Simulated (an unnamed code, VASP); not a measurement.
## Two plane-wave programs on CaO

```
Ca O
1.0
     3.93210    0.00000    0.00000
    -1.96605    3.40530    0.00000
     0.00000    0.00000    4.85661
Ca O
2 2
Cartesian
  0.0000 2.2702 3.6425
  1.9660 1.1351 1.2142
  0.0000 2.2702 1.2142
  1.9660 1.1351 3.6425
```

Change from the starting cell: strain -0.015 along x and y, +0.015 along z, atoms carried along.

Alike in both runs: task single point; functional PBE; k mesh 9 × 9 × 6; occupations gaussian, width 0.05 eV; no spin polarisation.

|  | VASP | unnamed code |
| --- | --- | --- |
| version | VASP 6.6.1 | unnamed code |
| potentials or method | VASP PAW PBE potentials, release 64 (Ca_sv, O) | scalar-relativistic, plane waves, PAW |
| plane-wave cutoff (eV) | 520 | 420 |
| valence electrons in the cell | 32 | 32 |

The unnamed code gave:

- gap on the k mesh at the Fermi level (eV): 3.31
- least direct gap on the mesh (eV): 3.31
- pressure (GPa): 2.4
- traceless stress, the component that is largest in VASP (GPa): -2.34

Task: Estimate VASP's values.

Result: gap on the k mesh at the Fermi level (eV): 3.30; least direct gap on the mesh (eV): 3.30; pressure (GPa): 2.9; traceless stress, the component that is largest in VASP (GPa): -2.44.
